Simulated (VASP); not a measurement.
# Zn3Se2 (R-3m) in VASP: further runs, part 2 of 2

VASP 6.6.1. The steps go on from the part before.

### 3 Relaxation of cell and atoms, PBE

The input, INCAR:

```
SYSTEM = Zn3Se2
ALGO = Normal ; EDIFF = 1E-6
EDIFFG = -0.01 ; ENCUT = 600
GGA = PE ; IBRION = 2
ISIF = 3 ; ISMEAR = 0
LASPH = .True. ; LCHARG = .False.
LREAL = .False. ; LWAVE = .False.
NELM = 80 ; NSW = 100
PREC = Accurate ; SIGMA = 0.1
```

The input, KPOINTS:

```
k-points
0
Gamma
  12 12 12
  0 0 0
```

The input, POSCAR:

```
Zn3Se2
1.0
    1.8876725443      1.0898482516      7.8733202223
   -1.8876725443      1.0898482516      7.8733202223
    0.0000000000     -2.1796965032      7.8733202223
Zn Se
3 2
Direct
    0.0000000000      0.0000000000      0.0000000000
    0.2038535883      0.2038535883      0.2038535883
    0.7961464117      0.7961464117      0.7961464117
    0.3991709438      0.3991709438      0.3991709438
    0.6008290562      0.6008290562      0.6008290562
```

Potentials or basis: VASP PAW PBE potentials, release 64 (Zn, Se).

Command:

```sh
$ cat potpaw_PBE.64/Zn/POTCAR potpaw_PBE.64/Se/POTCAR > POTCAR
$ mpirun -np 1 vasp_std > vasp.out
```

OUTCAR:

```text
SYSTEM = Zn3Se2
   EDIFF = 1E-6
   EDIFFG = -0.01
   ENCUT = 600
   GGA = PE
   IBRION = 2
   ISIF = 3
   ISMEAR = 0
   LASPH = .True.
   LREAL = .False.
   NELM = 80
   NSW = 100
   PREC = Accurate

 ion  position               nearest neighbor table
   1  0.000  0.000  0.000-   5 2.68   5 2.68   4 2.68   4 2.68   5 2.68   4 2.68
   2  0.204  0.204  0.204-   5 2.65   5 2.65   5 2.65   3 2.80   3 2.80   3 2.80
   3  0.796  0.796  0.796-   4 2.65   4 2.65   4 2.65   2 2.80   2 2.80   2 2.80
   4  0.399  0.399  0.399-   3 2.65   3 2.65   3 2.65   1 2.68   1 2.68   1 2.68
   5  0.601  0.601  0.601-   2 2.65   2 2.65   2 2.65   1 2.68   1 2.68   1 2.68

  LATTYP: Found a trigonal (rhomboedric) cell.
 ALAT       =     8.1694704950
 COS(alpha) =     0.8932186280

  Lattice vectors:

 A1 = (   1.8876725443,   1.0898482516,   7.8733202223)
 A2 = (  -1.8876725443,   1.0898482516,   7.8733202223)
 A3 = (   0.0000000000,  -2.1796965032,   7.8733202223)

Analysis of symmetry for initial positions (statically):
=====================================================================
 Subroutine PRICEL returns:
 Original cell was already a primitive cell.

 Routine SETGRP: Setting up the symmetry group for a
 trigonal (rhombohedral) supercell.

 Subroutine GETGRP returns: Found 12 space group operations
 (whereof 12 operations were pure point group operations)
 out of a pool of 12 trial point group operations.

The static configuration has the point symmetry D_3d.

Analysis of symmetry for dynamics (positions and initial velocities):
=====================================================================
 Subroutine PRICEL returns:
 Original cell was already a primitive cell.

 Routine SETGRP: Setting up the symmetry group for a
 trigonal (rhombohedral) supercell.

 Subroutine GETGRP returns: Found 12 space group operations
 (whereof 12 operations were pure point group operations)
 out of a pool of 12 trial point group operations.

The dynamic configuration has the point symmetry D_3d.

 Subroutine INISYM returns: Found 12 space group operations
 (whereof 12 operations are pure point group operations),
 and found     1 'primitive' translations

----------------------------------------------------------------------------------------

                                     Primitive cell

  volume of cell :      97.1856

  direct lattice vectors                    reciprocal lattice vectors
     1.887672544  1.089848252  7.873320222     0.264876449  0.152926489  0.042337073
    -1.887672544  1.089848252  7.873320222    -0.264876449  0.152926489  0.042337073
     0.000000000 -2.179696503  7.873320222     0.000000000 -0.305852978  0.042337073

  length of vectors
     8.169470495  8.169470495  8.169470495     0.308769286  0.308769286  0.308769286

[... 122 lines left out ...]
 maximum number of plane-waves:      3274
 NGX is ok and might be reduce to    70

--------------------------------------- Ionic step        1  -------------------------------------------

 number of electron      48.0000002 magnetization

 Free energy of the ion-electron system (eV)
  ---------------------------------------------------
  ext. energy  EPLUGINS =         0.00000000
  ---------------------------------------------------
  free energy    TOTEN  =       -11.59852726 eV

  energy without entropy =      -11.59190082  energy(sigma->0) =      -11.59521404

------------------------ aborting loop because EDIFF is reached ----------------------------------------

  FORCE on cell =-STRESS in cart. coord.  units (eV):
  Direction    XX          YY          ZZ          XY          YZ          ZX
  --------------------------------------------------------------------------------------
  -------------------------------------------------------------------------------------
  Total        0.0518755      0.0518755      0.0884361      0.0000000      0.0000000      0.0000000
  in kB        0.8552072      0.8552072      1.4579362      0.0000000      0.0000000      0.0000000
  external PRESSURE =       1.0561168 kB  Pullay stress =       0.0000000 kB

 VOLUME and BASIS-vectors are now :
 -----------------------------------------------------------------------------
  energy-cutoff  :      600.00
  volume of cell :       97.19
      direct lattice vectors                 reciprocal lattice vectors
     1.887672544  1.089848252  7.873320222     0.264876449  0.152926489  0.042337073
    -1.887672544  1.089848252  7.873320222    -0.264876449  0.152926489  0.042337073
     0.000000000 -2.179696503  7.873320222     0.000000000 -0.305852978  0.042337073

 POSITION                                       TOTAL-FORCE (eV/Angst)
 -----------------------------------------------------------------------------------
      0.00000      0.00000      0.00000         0.000000     -0.000000      0.000000
      0.00000      0.00000      4.81501         0.000000     -0.000000     -0.009976
      0.00000      0.00000     18.80495         0.000000      0.000000      0.009976
      0.00000      0.00000      9.42840         0.000000     -0.000000      0.003400
      0.00000      0.00000     14.19156         0.000000     -0.000000     -0.003400
 -----------------------------------------------------------------------------------
    total drift:                                0.000000      0.000000     -0.000000

  FREE ENERGIE OF THE ION-ELECTRON SYSTEM (eV)
  ---------------------------------------------------
  free  energy   TOTEN  =       -11.5985272566 eV

  energy  without entropy=      -11.5919008233  energy(sigma->0) =      -11.59521404

--------------------------------------- Ionic step        2  -------------------------------------------

 number of electron      48.0000003 magnetization

 Free energy of the ion-electron system (eV)
  ---------------------------------------------------
  ext. energy  EPLUGINS =         0.00000000
  ---------------------------------------------------
  free energy    TOTEN  =       -11.59858694 eV

  energy without entropy =      -11.59193990  energy(sigma->0) =      -11.59526342

 E-fermi :   2.9490     XC(G=0): -10.3418

 val. band max:        2.9432753388   @ k =  -0.3333   0.3333   0.0000
 cond. band min:       2.9740289652   @ k =  -0.2500   0.0833   0.0833
 fundamental gap:      0.0307536264
 Fermi energy:         2.9490087187

 k-point     1 :       0.0000    0.0000    0.0000
  band No.  band energies     occupation
      1     -11.0575      2.00000
      2     -10.3113      2.00000
      3      -4.4668      2.00000
      4      -4.2016      2.00000
      5      -4.2016      2.00000
      6      -4.0651      2.00000
[... 733 lines left out ...]
     27       5.8105      0.00000
     28       6.8489      0.00000

 [... further k-points ...]

------------------------ aborting loop because EDIFF is reached ----------------------------------------

  FORCE on cell =-STRESS in cart. coord.  units (eV):
  Direction    XX          YY          ZZ          XY          YZ          ZX
  --------------------------------------------------------------------------------------
  -------------------------------------------------------------------------------------
  Total       -0.0259958     -0.0259958     -0.0068322      0.0000000     -0.0000000      0.0000000
  in kB       -0.4277670     -0.4277670     -0.1124251      0.0000000     -0.0000000      0.0000000
  external PRESSURE =      -0.3226530 kB  Pullay stress =       0.0000000 kB

 VOLUME and BASIS-vectors are now :
 -----------------------------------------------------------------------------
  energy-cutoff  :      600.00
  volume of cell :       97.37
      direct lattice vectors                 reciprocal lattice vectors
     1.888617367  1.090393745  7.880038360     0.264743938  0.152849984  0.042300979
    -1.888617367  1.090393745  7.880038360    -0.264743938  0.152849984  0.042300979
     0.000000000 -2.180787491  7.880038360     0.000000000 -0.305699968  0.042300979

 POSITION                                       TOTAL-FORCE (eV/Angst)
 -----------------------------------------------------------------------------------
      0.00000     -0.00000      0.00000         0.000000     -0.000000      0.000000
      0.00000      0.00000      4.81864         0.000000      0.000000     -0.002716
      0.00000      0.00000     18.82147         0.000000     -0.000000      0.002716
      0.00000      0.00000      9.43661         0.000000      0.000000      0.002188
      0.00000      0.00000     14.20350         0.000000     -0.000000     -0.002188
 -----------------------------------------------------------------------------------
    total drift:                                0.000000      0.000000     -0.000000

  FREE ENERGIE OF THE ION-ELECTRON SYSTEM (eV)
  ---------------------------------------------------
  free  energy   TOTEN  =       -11.5985869377 eV

  energy  without entropy=      -11.5919399045  energy(sigma->0) =      -11.59526342

 reached required accuracy - stopping structural energy minimisation
```

CONTCAR:

```text
Zn3Se2
   1.00000000000000
     1.8886173672970086    1.0903937454116694    7.8800383598410120
    -1.8886173672970086    1.0903937454116694    7.8800383598410120
     0.0000000000000000   -2.1807874908233389    7.8800383598410120
  Zn              Se
     3     2
Direct
     0.0000000000000000    0.0000000000000000    0.0000000000000000
     0.2038332129787766    0.2038332129787766    0.2038332129787766
     0.7961667870212235    0.7961667870212235    0.7961667870212235
     0.3991778874036744    0.3991778874036744    0.3991778874036744
     0.6008221125963256    0.6008221125963256    0.6008221125963256

  0.00000000E+00  0.00000000E+00  0.00000000E+00
  0.00000000E+00  0.00000000E+00  0.00000000E+00
  0.00000000E+00  0.00000000E+00  0.00000000E+00
  0.00000000E+00  0.00000000E+00  0.00000000E+00
  0.00000000E+00  0.00000000E+00  0.00000000E+00
```

Wall time 50 min (1 thread of Intel Xeon Platinum 8488C (Sapphire Rapids), shared host); peak memory 1.1 GiB.

Results:

```yaml
Free_energy: -11.5986 eV
Relaxed_volume: 19.47 Å³/atom
Relaxed_cell: a = 8.176 Å, b = 8.176 Å, c = 8.176 Å, α = 26.71°, β = 26.71°, γ = 26.71°
Space_group_after_relaxing_to_0.1_Å: R-3m (No. 166)
Energy_gained_by_relaxing: 0.0 meV/atom
Ionic_steps: 2
Pressure_after_relaxing: 0.0 GPa
Band_gap_on_the_k_mesh: zero (bands 24 and 25 overlap by 0.87 eV)
```

Forces in eV/Å, atoms in the order of the input:
```
Zn   0.000  0.000  0.000
Zn   0.000  0.000 -0.003
Zn   0.000  0.000  0.003
Se   0.000  0.000  0.002
Se   0.000  0.000 -0.002
```

Final structure:
```yaml
crystal:
  lattice:
    - [1.88862, 1.09039, 7.88004]
    - [-1.88862, 1.09039, 7.88004]
    - [0.00000, -2.18079, 7.88004]
  atoms:
    - { symbol: Zn, position: [0.00000, 0.00000, 0.00000] }
    - { symbol: Zn, position: [0.20383, 0.20383, 0.20383] }
    - { symbol: Zn, position: [0.79617, 0.79617, 0.79617] }
    - { symbol: Se, position: [0.39918, 0.39918, 0.39918] }
    - { symbol: Se, position: [0.60082, 0.60082, 0.60082] }
```

The gap in the log of VASP goes by the Fermi energy; the results here count the filled bands.